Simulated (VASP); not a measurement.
# OsBr (Pm-3m) in VASP: relaxation of cell and atoms with PBE

Aim: the relaxation of cell and atoms of OsBr with PBE.

All numbers are computed with VASP 6.6.1; they aren't measurements. Logs are shortened: lines on timing, memory, paths and dates and some standing lists are left out, and cuts for length are marked.

**1. The cell of the first run**

It takes space group Pm-3m (No. 221, cubic). The conventional cell has a = 3.209 Å, b = 3.209 Å, c = 3.209 Å, α = 90.00°, β = 90.00°, γ = 90.00°. Within 3.7 Å of Os (site symmetry m-3m) lie 8 Br at 2.78 Å and 6 Os at 3.21 Å. Br (site symmetry m-3m) has 8 Os at 2.78 Å and 6 Br at 3.21 Å within 3.7 Å.

**2. Relaxation of cell and atoms, PBE**

Input file INCAR:

```
  PREC = Accurate
  ENCUT = 600
  EDIFF = 1E-6
  ISMEAR = 0
  SIGMA = 0.1
  LREAL = False
  LASPH = True
  NELM = 80
  ALGO = Normal
  ISIF = 3
  LWAVE = False
  LCHARG = False
  GGA = PE
  IBRION = 2
  NSW = 100
  EDIFFG = -0.01
```

Input file KPOINTS:

```
Automatic mesh
0
Gamma
  18 18 18
```

Input file POSCAR:

```
OsBr
1.0
    3.2094292007      0.0000000000      0.0000000000
    0.0000000000      3.2094292007      0.0000000000
    0.0000000000      0.0000000000      3.2094292007
Os Br
1 1
Direct
    0.0000000000      0.0000000000      0.0000000000
    0.5000000000      0.5000000000      0.5000000000
```

Potentials or basis: VASP PAW PBE potentials, release 64 (Os, Br).

Command:

```bash
$ cat potpaw_PBE.64/Os/POTCAR potpaw_PBE.64/Br/POTCAR > POTCAR
$ mpirun -np 1 vasp_std > vasp.out
```

OUTCAR:

```text
PREC = Accurate
   ENCUT = 600
   EDIFF = 1E-6
   ISMEAR = 0
   LREAL = False
   LASPH = True
   NELM = 80
   ISIF = 3
   GGA = PE
   IBRION = 2
   NSW = 100
   EDIFFG = -0.01

 ion  position               nearest neighbor table
   1  0.000  0.000  0.000-   2 2.78   2 2.78   2 2.78   2 2.78   2 2.78   2 2.78   2 2.78   2 2.78

   2  0.500  0.500  0.500-   1 2.78   1 2.78   1 2.78   1 2.78   1 2.78   1 2.78   1 2.78   1 2.78

  LATTYP: Found a simple cubic cell.
 ALAT       =     3.2094292007

  Lattice vectors:

 A1 = (   3.2094292007,   0.0000000000,   0.0000000000)
 A2 = (   0.0000000000,   3.2094292007,   0.0000000000)
 A3 = (   0.0000000000,   0.0000000000,   3.2094292007)

Analysis of symmetry for initial positions (statically):
=====================================================================
 Subroutine PRICEL returns:
 Original cell was already a primitive cell.

 Routine SETGRP: Setting up the symmetry group for a
 simple cubic supercell.

 Subroutine GETGRP returns: Found 48 space group operations
 (whereof 48 operations were pure point group operations)
 out of a pool of 48 trial point group operations.

The static configuration has the point symmetry O_h .

Analysis of symmetry for dynamics (positions and initial velocities):
=====================================================================
 Subroutine PRICEL returns:
 Original cell was already a primitive cell.

 Routine SETGRP: Setting up the symmetry group for a
 simple cubic supercell.

 Subroutine GETGRP returns: Found 48 space group operations
 (whereof 48 operations were pure point group operations)
 out of a pool of 48 trial point group operations.

The dynamic configuration has the point symmetry O_h .

 Subroutine INISYM returns: Found 48 space group operations
 (whereof 48 operations are pure point group operations),
 and found     1 'primitive' translations

----------------------------------------------------------------------------------------

                                     Primitive cell

  volume of cell :      33.0585

  direct lattice vectors                    reciprocal lattice vectors
     3.209429201  0.000000000  0.000000000     0.311581885  0.000000000  0.000000000
     0.000000000  3.209429201  0.000000000     0.000000000  0.311581885  0.000000000
     0.000000000  0.000000000  3.209429201     0.000000000  0.000000000  0.311581885

  length of vectors
     3.209429201  3.209429201  3.209429201     0.311581885  0.311581885  0.311581885

  position of ions in fractional coordinates (direct lattice)
     0.000000000  0.000000000  0.000000000
     0.500000000  0.500000000  0.500000000

  ion indices of the primitive-cell ions
   primitive index   ion index
                 1           1
                 2           2

----------------------------------------------------------------------------------------

 KPOINTS: Automatic mesh

Automatic generation of k-mesh.
 Grid dimensions read from file:
 generate k-points for:   18   18   18

 Generating k-lattice:

  Cartesian coordinates                     Fractional coordinates (reciprocal lattice)
     0.017310105  0.000000000  0.000000000     0.055555556  0.000000000  0.000000000
     0.000000000  0.017310105  0.000000000     0.000000000  0.055555556  0.000000000
     0.000000000  0.000000000  0.017310105     0.000000000  0.000000000  0.055555556

  Length of vectors
     0.017310105  0.017310105  0.017310105

  Shift w.r.t. Gamma in fractional coordinates (k-lattice)
     0.000000000  0.000000000  0.000000000

 Subroutine IBZKPT returns following result:
 ===========================================

 Found    220 irreducible k-points:

 Following reciprocal coordinates:
            Coordinates               Weight
  0.000000  0.000000  0.000000      1.000000
  0.055556  0.000000  0.000000      6.000000
  0.111111  0.000000  0.000000      6.000000
  0.166667  0.000000  0.000000      6.000000
  0.222222  0.000000  0.000000      6.000000
  0.277778  0.000000  0.000000      6.000000
[... 16 lines left out ...]
  0.277778  0.111111  0.000000     24.000000
  0.333333  0.111111  0.000000     24.000000
 [... further k-points ...]
   k-points           NKPTS =    220   k-points in BZ     NKDIM =    220   number of bands    NBANDS=     11
   number of dos      NEDOS =    301   number of ions     NIONS =      2
   total plane-waves  NPLWV =  21952
   dimension x,y,z NGX =    28 NGY =   28 NGZ =   28
   dimension x,y,z NGXF=    56 NGYF=   56 NGZF=   56
   ions per type =               1   1
   NGX,Y,Z   is equivalent  to a cutoff of  14.50, 14.50, 14.50 a.u.
   NGXF,Y,Z  is equivalent  to a cutoff of  29.01, 29.01, 29.01 a.u.
 SYSTEM =  unknown system
   PREC   = accura    normal or accurate (medium, high low for compatibility)
   ISTART =      0    job   : 0-new  1-cont  2-samecut
   ICHARG =      2    charge: 1-file 2-atom 10-const
   ISPIN  =      1    spin polarized calculation?
   LNONCOLLINEAR =      F non collinear calculations
   LSORBIT =      F    spin-orbit coupling
   LASPH  =      T    aspherical Exc in radial PAW
   ENCUT  =  600.0 eV  44.10 Ry    6.64 a.u.   6.41  6.41  6.41*2*pi/ulx,y,z
   NELM   =     80;   NELMIN=  2; NELMDL= -5     # of ELM steps
   EDIFF  = 0.1E-05   stopping-criterion for ELM
   LREAL  =      F    real-space projection
   EDIFFG = -.1E-01   stopping-criterion for IOM
   NSW    =    100    number of steps for IOM
   IBRION =      2    ionic relax: 0-MD 1-quasi-New 2-CG
   NFREE  =      1    steps in history (QN), initial steepest desc. (CG)
   ISIF   =      3    stress and relaxation
   ISYM   =      2    0-nonsym 1-usesym 2-fastsym
   POTIM  = 0.5000    time-step for ionic-motion
   TEBEG  =    0.0;   TEEND  =   0.0 temperature during run
   PSTRESS=    0.0 pullay stress
   NELECT =      15.0000    total number of electrons
   NUPDOWN=      -1.0000    fix difference up-down
   EMIN   =  10.00;   EMAX   =-10.00  energy-range for DOS
   EFERMI =   0.00;   METHOD = LEGACY
   ISMEAR =     0;   SIGMA  =   0.10  broadening in eV -4-tet -1-fermi 0-gaus
   EFERMI_NEDOS =   21; number of points for ismear=-14 and -15
   IALGO  =     38    algorithm
   IMIX   =      4    mixing-type and parameters
     AMIX     =   0.40;   BMIX     =  1.00
     AMIX_MAG =   1.60;   BMIX_MAG =  1.00
  volume/ion in A,a.u.               =      16.53       111.54
  Fermi-wavevector in a.u.,A,eV,Ry     =   1.257991  2.377258 21.531774  1.582541
  Thomas-Fermi vector in A             =   2.391622
   LORBIT       =      0    0 simple, 1 ext, 2 COOP (PROOUT), +10 PAW based schemes
   GGA     = PE    functional components
   LHFCALC =     F    Hartree Fock is set to
   AEXX    =    0.0000 exact exchange contribution
   IVDW    =     0    specifies the selected vdW correction
   LEPSILON=     F    determine dielectric tensor
   LRPA    =     F    only Hartree local field effects (RPA)
 conjugate gradient relaxation of ions
 non-spin polarized calculation
 Gauss-broadening in eV      SIGMA  =   0.10
  energy-cutoff  :      600.00
  volume of cell :       33.06
 maximum number of plane-waves:      1141
 NGX is ok and might be reduce to    28

--------------------------------------- Ionic step        1  -------------------------------------------

 number of electron      15.0000001 magnetization

 Free energy of the ion-electron system (eV)
  ---------------------------------------------------
  ext. energy  EPLUGINS =         0.00000000
  ---------------------------------------------------
  free energy    TOTEN  =        -9.21283745 eV

  energy without entropy =       -9.20180625  energy(sigma->0) =       -9.20732185

------------------------ aborting loop because EDIFF is reached ----------------------------------------

  FORCE on cell =-STRESS in cart. coord.  units (eV):
  Direction    XX          YY          ZZ          XY          YZ          ZX
  --------------------------------------------------------------------------------------
  -------------------------------------------------------------------------------------
  Total        0.2479173      0.2479173      0.2479173     -0.0000000      0.0000000      0.0000000
  in kB       12.0152823     12.0152823     12.0152823     -0.0000000      0.0000000      0.0000000
  external PRESSURE =      12.0152823 kB  Pullay stress =       0.0000000 kB
[... 57 lines left out ...]
  energy  without entropy=       -9.2008237166  energy(sigma->0) =       -9.20649649

--------------------------------------- Ionic step        3  -------------------------------------------

 number of electron      15.0000001 magnetization

 Free energy of the ion-electron system (eV)
  ---------------------------------------------------
  ext. energy  EPLUGINS =         0.00000000
  ---------------------------------------------------
  free energy    TOTEN  =        -9.21377610 eV

  energy without entropy =       -9.20261024  energy(sigma->0) =       -9.20819317

 E-fermi :   8.4345     XC(G=0): -12.3214

 val. band max:        8.4326708454   @ k =   0.3333   0.1111   0.0556
 cond. band min:       8.4487311805   @ k =   0.3889   0.3333   0.0556
 fundamental gap:      0.0160603351
 Fermi energy:         8.4345369858

 k-point     1 :       0.0000    0.0000    0.0000
  band No.  band energies     occupation
      1     -10.7586      2.00000
      2       4.1216      2.00000
      3       4.1216      2.00000
      4       4.1216      2.00000
      5       4.2814      2.00000
      6       4.2814      2.00000
      7       6.9634      2.00000
      8       7.6839      2.00000
      9       7.6839      2.00000
     10       7.6839      2.00000
     11      16.7369      0.00000
[... 309 lines left out ...]
 k-point    24 :       0.3333    0.1111    0.0000
  band No.  band energies     occupation
      1      -9.9006      2.00000
      2      -0.5483      2.00000
      3       2.8003      2.00000
      4       3.4108      2.00000
      5       5.0234      2.00000
      6       7.3597      2.00000
      7       7.5754      2.00000
      8       8.4052      1.32214
      9       9.2561      0.00000
     10      11.5241      0.00000
     11      14.7840      0.00000

 [... further k-points ...]
[... 5 lines left out ...]
  --------------------------------------------------------------------------------------
  -------------------------------------------------------------------------------------
  Total        0.0009751      0.0009751      0.0009751      0.0000000     -0.0000000     -0.0000000
  in kB        0.0468949      0.0468949      0.0468949      0.0000000     -0.0000000     -0.0000000
  external PRESSURE =       0.0468949 kB  Pullay stress =       0.0000000 kB
[... 17 lines left out ...]
  FREE ENERGIE OF THE ION-ELECTRON SYSTEM (eV)
  ---------------------------------------------------
  free  energy   TOTEN  =        -9.2137760958 eV

  energy  without entropy=       -9.2026102418  energy(sigma->0) =       -9.20819317

 reached required accuracy - stopping structural energy minimisation
```

Wall time 2.8 min (1 thread of Intel Xeon Platinum 8275CL at 3.00GHz (Skylake/Cascade Lake), shared host); peak memory 0.27 GiB.

Results:

```
Free energy                           : -9.2138 eV
Relaxed volume                        : 16.66 Å³/atom
Relaxed cell                          : a = 3.218 Å, b = 3.218 Å, c = 3.218 Å, α = 90.00°, β = 90.00°, γ = 90.00°
Space group after relaxing (to 0.1 Å) : Pm-3m (No. 221)
Energy gained by relaxing             : 0.5 meV/atom
Ionic steps                           : 3
Pressure after relaxing               : 0.0 GPa
Band gap on the k mesh                : zero (an odd number of electrons rules out a gap without spin polarisation)
```

The path:
```
step  energy change (eV)  largest force (eV/Å)  pressure (GPa)  volume (Å³)
   1              0.0000                0.0000            1.20        33.06
   2              0.0007                0.0000           -1.49        33.66
   3             -0.0009                0.0000            0.00        33.31
```

Final structure:
```
Os Br
1.0
     3.21767    0.00000    0.00000
     0.00000    3.21767    0.00000
     0.00000    0.00000    3.21767
Os Br
1 1
Direct
  0.00000 0.00000 0.00000
  0.50000 0.50000 0.50000
```

Levels at points of the mesh, in eV from the Fermi level:
| k point | band 5 | band 6 | band 7 | band 8 | band 9 | band 10 |
| --- | --- | --- | --- | --- | --- | --- |
| (0.00, 0.00, 0.00) | -4.15 | -4.15 | -1.47 | -0.75 | -0.75 | -0.75 |
| (0.50, 0.00, 0.00) | -3.41 | -0.49 | 0.16 | 1.45 | 1.45 | 3.29 |
| (0.50, 0.50, 0.00) | -3.16 | -2.04 | -2.04 | -1.69 | 0.60 | 2.00 |
| (0.50, 0.50, 0.50) | 0.69 | 0.69 | 1.61 | 1.61 | 1.61 | 2.03 |

Caveat: spin-orbit coupling is left out, which moves the levels of the heavy elements; an odd number of electrons without spin polarisation forces a metal; a magnetic or distorted state may lie lower.
